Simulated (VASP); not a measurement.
# Mg3Zn13O16 (P1) in VASP: further runs, part 2 of 2

VASP 6.6.1. Earlier steps stand in the parts before.

## (3) Relaxation of volume and atoms at fixed shape, PBEsol

INCAR

```
SYSTEM = Mg3Zn13O16
ALGO     = Normal         ! electronic algorithm
EDIFF    = 1E-7           ! SCF threshold, eV
EDIFFG   = -0.03          ! ionic threshold
ENCUT    = 700            ! plane-wave cutoff, eV
GGA      = PS             ! functional
GGA_COMPAT= .False.      
IBRION   = 2              ! ionic algorithm
ISIF     = 8              ! what is computed and relaxed
ISMEAR   = -1             ! smearing method
ISYM     = -1           
LASPH    = .True.         ! aspherical terms in the spheres
LCHARG   = .False.        ! write CHGCAR
LREAL    = Auto         
LWAVE    = .False.        ! write WAVECAR
NELM     = 120            ! most SCF steps
NELMIN   = 4            
NSW      = 100            ! ionic steps
PREC     = Accurate       ! precision mode
SIGMA    = 0.05           ! smearing width, eV
```

KPOINTS

```
explicit points
1
Reciprocal
  0.25000000   0.25000000   0.25000000 1
```

POSCAR

```
Mg3Zn13O16
1.0
    8.5109680000      0.0000000000      0.0000000000
    0.0000000000      8.5109680000      0.0000000000
    0.0000000000      0.0000000000      8.5109680000
O Mg Zn
32 6 26
Direct
    0.2504990000      0.9956040000      0.0040790000
    0.2465060000      0.9989290000      0.5017960000
    0.2482620000      0.4963640000      0.0028010000
    0.2475660000      0.5030370000      0.5022770000
    0.7469850000      0.9980620000      0.0030620000
    0.7488720000      0.9992840000      0.5018370000
    0.7464910000      0.4971000000      0.0016300000
    0.7487680000      0.4949310000      0.4978180000
    0.9944840000      0.2495450000      0.9952750000
    0.0008310000      0.2495100000      0.4986120000
    0.0018420000      0.7487010000      0.9958320000
    0.9993190000      0.7481460000      0.4990100000
    0.5023670000      0.2472010000      0.0009970000
    0.5001280000      0.2488700000      0.5051950000
    0.4976780000      0.7534440000      0.0036560000
    0.5071110000      0.7498050000      0.4994610000
    0.0044350000      0.0008920000      0.2475670000
    0.9994280000      0.9986000000      0.7444310000
    0.0033190000      0.5038940000      0.2507690000
    0.0023910000      0.4976940000      0.7470610000
    0.5029960000      0.9946050000      0.2468350000
    0.4951700000      0.9943880000      0.7519900000
    0.4992910000      0.4998670000      0.2506480000
    0.5013240000      0.5009350000      0.7480560000
    0.2470270000      0.2454320000      0.2474490000
    0.2490970000      0.2473760000      0.7528870000
    0.2519850000      0.7490200000      0.2529740000
    0.2485150000      0.7525890000      0.7518780000
    0.7521800000      0.2522260000      0.2531850000
    0.7511020000      0.2502510000      0.7518910000
    0.7503270000      0.7502820000      0.2501760000
    0.7521020000      0.7505610000      0.7470630000
    0.0037440000      0.0038870000      0.9938100000
    0.5037770000      0.4988700000      0.9997050000
    0.2491100000      0.7497870000      0.5008830000
    0.9996720000      0.2506100000      0.7486090000
    0.0021490000      0.7467510000      0.2484170000
    0.5002850000      0.2545600000      0.7479840000
    0.9950050000      0.9966920000      0.4986420000
    0.9978650000      0.4942770000      0.9989440000
    0.9973820000      0.4978180000      0.5007550000
    0.4975210000      0.0017890000      0.0011100000
    0.4963630000      0.0023430000      0.4985880000
    0.5023250000      0.4982640000      0.5035650000
    0.2464710000      0.2468290000      0.9969050000
    0.2543170000      0.2495350000      0.4978650000
    0.2487900000      0.7505820000      0.0011480000
    0.7516410000      0.2490840000      0.9974370000
    0.7554940000      0.2490480000      0.4982470000
    0.7525400000      0.7528140000      0.9977680000
    0.7483610000      0.7491310000      0.5031850000
    0.2493590000      0.9984660000      0.2451460000
    0.2513580000      0.9993940000      0.7523560000
    0.2462890000      0.5035140000      0.2514450000
    0.2447970000      0.4990630000      0.7499270000
    0.7487370000      0.0011600000      0.2512610000
    0.7520970000      0.9971470000      0.7502100000
    0.7524230000      0.5006460000      0.2513680000
    0.7477380000      0.5023210000      0.7501680000
    0.0020170000      0.2462820000      0.2532850000
    0.0016070000      0.7476480000      0.7482160000
    0.4973280000      0.2490710000      0.2450210000
    0.4988030000      0.7522850000      0.2485430000
    0.5012780000      0.7504620000      0.7519740000
```

Potentials or basis: VASP PAW PBE potentials, release 64 (O, Mg, Zn).

Run with:

```bash
$ cat potpaw_PBE.64/O/POTCAR potpaw_PBE.64/Mg/POTCAR potpaw_PBE.64/Zn/POTCAR > POTCAR
$ mpirun -np 1 vasp_std > vasp.out
```

Wall time 63 min (1 thread of Intel Xeon 6975P-C (Granite Rapids), shared host); peak memory 1.2 GiB.

The run converged. Its results:

* Free energy: -322.0651 eV
* Relaxed volume: 9.67 Å³/atom
* Relaxed cell: a = 8.522 Å, b = 8.522 Å, c = 8.522 Å, α = 90.00°, β = 90.00°, γ = 90.00°
* Space group after relaxing (to 0.1 Å): P1 (No. 1)
* Energy gained by relaxing: 8.6 meV/atom
* Ionic steps: 10
* Pressure after relaxing: 0.1 GPa
* Largest force after relaxing: 0.025 eV/Å
* Band gap on the k mesh: 2.61 eV

Forces on the atoms (eV/Å):
```
O   -0.005  0.004  0.002
O    0.001  0.008  0.001
O    0.014  0.002  0.000
O   -0.003 -0.003 -0.010
O    0.006  0.004  0.007
O   -0.004 -0.001 -0.001
O    0.003 -0.004 -0.004
O    0.014  0.006 -0.001
O    0.003  0.003  0.007
O   -0.015  0.009  0.018
O   -0.021  0.006  0.006
O    0.004  0.008  0.001
O   -0.010 -0.002  0.001
O    0.020 -0.011 -0.007
O    0.006 -0.014 -0.014
O   -0.008 -0.002 -0.003
O    0.003 -0.008  0.011
O    0.005  0.002  0.003
O   -0.008  0.007  0.011
O    0.003  0.012 -0.004
O   -0.005 -0.014  0.019
O   -0.004 -0.003 -0.010
O   -0.001  0.004  0.000
O   -0.011  0.003 -0.002
O    0.004  0.006  0.011
O   -0.010 -0.003 -0.001
O   -0.001 -0.003  0.001
O    0.005 -0.001  0.005
O   -0.011 -0.010 -0.005
O    0.005 -0.015  0.009
O    0.005  0.001 -0.003
O   -0.001 -0.001  0.005
Mg   0.005  0.012  0.000
Mg   0.008  0.004 -0.018
Mg  -0.002  0.007  0.001
Mg   0.007  0.003  0.010
Mg  -0.008  0.007  0.003
Mg  -0.001  0.002 -0.006
Zn  -0.003 -0.003  0.001
Zn   0.004  0.005  0.008
Zn  -0.002 -0.004  0.009
Zn   0.011  0.007 -0.012
Zn   0.007  0.000 -0.007
Zn  -0.002 -0.002 -0.001
Zn   0.000 -0.002 -0.013
Zn   0.000  0.000  0.000
Zn  -0.007  0.002  0.002
Zn   0.003 -0.002 -0.008
Zn   0.007 -0.007 -0.004
Zn   0.000 -0.008 -0.004
Zn   0.007  0.003  0.006
Zn  -0.001 -0.004  0.001
Zn   0.005  0.002  0.003
Zn   0.000 -0.001 -0.006
Zn   0.006 -0.001 -0.007
Zn  -0.001 -0.009 -0.001
Zn   0.012 -0.001 -0.002
Zn   0.001  0.000 -0.006
Zn   0.005  0.006 -0.005
Zn  -0.009  0.011 -0.003
Zn  -0.005  0.003  0.006
Zn  -0.008 -0.009  0.003
Zn  -0.016 -0.006  0.001
Zn  -0.003 -0.006 -0.004
```

Stress tensor (GPa, compression positive):
```
 0.01 -0.24 -0.21
-0.24  0.06 -0.27
-0.21 -0.27  0.08
```

Step by step:
| step | energy change (eV) | largest force (eV/Å) | pressure (GPa) | volume (Å³) |
| --- | --- | --- | --- | --- |
| 1 | 0.0000 | 0.8092 | 1.32 | 616.51 |
| 2 | -0.4104 | 0.3506 | -1.18 | 623.64 |
| 3 | -0.4304 | 0.2547 | -1.79 | 625.58 |
| 4 | -0.5160 | 0.1376 | 0.63 | 617.07 |
| 5 | -0.5163 | 0.1385 | 0.52 | 617.50 |
| 6 | -0.5395 | 0.0734 | 0.12 | 618.68 |
| 7 | -0.5419 | 0.0844 | -0.02 | 619.18 |
| 8 | -0.5468 | 0.0547 | -0.03 | 619.23 |
| 9 | -0.5484 | 0.0501 | -0.05 | 619.29 |
| 10 | -0.5500 | 0.0253 | 0.05 | 618.97 |

Final structure:
```
O Mg Zn
1.0
     8.52229    0.00000    0.00000
     0.00000    8.52229    0.00000
     0.00000    0.00000    8.52229
O Mg Zn
32 6 26
Cartesian
  2.1134 8.5136 8.5195
  2.1294 8.4941 4.2572
  2.1460 4.2579 0.0038
  2.1361 4.2774 4.2648
  6.4052 8.5135 8.5209
  6.3915 8.5162 4.2581
  6.3717 4.2605 0.0027
  6.3875 4.2574 4.2580
  8.5159 2.1027 8.4927
  0.0077 2.1240 4.2721
  0.0054 6.4059 0.0186
  0.0206 6.3854 4.2406
  4.2634 2.1470 8.4996
  4.2554 2.1275 4.2802
  4.2567 6.3700 0.0027
  4.2439 6.3864 4.2620
  8.5161 8.4949 2.1012
  8.5211 0.0186 6.4103
  0.0020 4.2693 2.1236
  8.5175 4.2353 6.3919
  4.2631 0.0010 2.1245
  4.2631 0.0154 6.3973
  4.2589 4.2515 2.1113
  4.2631 4.2356 6.4173
  2.1269 2.1215 2.1282
  2.1311 2.1260 6.3879
  2.1121 6.3871 2.1558
  2.1270 6.3849 6.3696
  6.3963 2.1282 2.1333
  6.3899 2.1275 6.3811
  6.4090 6.3854 2.1361
  6.3941 6.3869 6.3869
  8.5199 8.5150 8.5172
  4.2586 4.2596 0.0075
  2.1354 6.3847 4.2649
  8.5202 2.1281 6.3812
  8.5203 6.3806 2.1287
  4.2603 2.1226 6.3889
  0.0000 8.5146 4.2558
  8.5197 4.2527 8.5184
  0.0011 4.2559 4.2567
  4.2569 8.5173 0.0010
  4.2591 8.5171 4.2614
  4.2612 4.2553 4.2647
  2.1290 2.1244 8.5202
  2.1317 2.1244 4.2585
  2.1289 6.3851 0.0028
  6.3893 2.1249 8.5182
  6.3900 2.1255 4.2582
  6.3931 6.3873 0.0011
  6.3914 6.3856 4.2599
  2.1275 8.5133 2.1287
  2.1265 8.5169 6.3897
  2.1305 4.2561 2.1348
  2.1310 4.2541 6.3953
  6.3925 8.5178 2.1276
  6.3901 8.5176 6.3899
  6.3910 4.2545 2.1313
  6.3867 4.2543 6.3930
  0.0012 2.1209 2.1241
  0.0004 6.3853 6.3881
  4.2622 2.1265 2.1270
  4.2633 6.3877 2.1336
  4.2612 6.3864 6.3959
```

Levels at points of the mesh, in eV from the valence-band top:
```tsv
k point	band 256	band 257	band 258	band 259	band 260	band 261
(0.25, 0.25, 0.25)	-0.07	-0.04	0.00	2.61	4.33	4.41
```

Caveat: the PAW data sets were made with another functional, which shifts forces and pressure a little; a shifted mesh leaves out Γ, where band edges can lie.
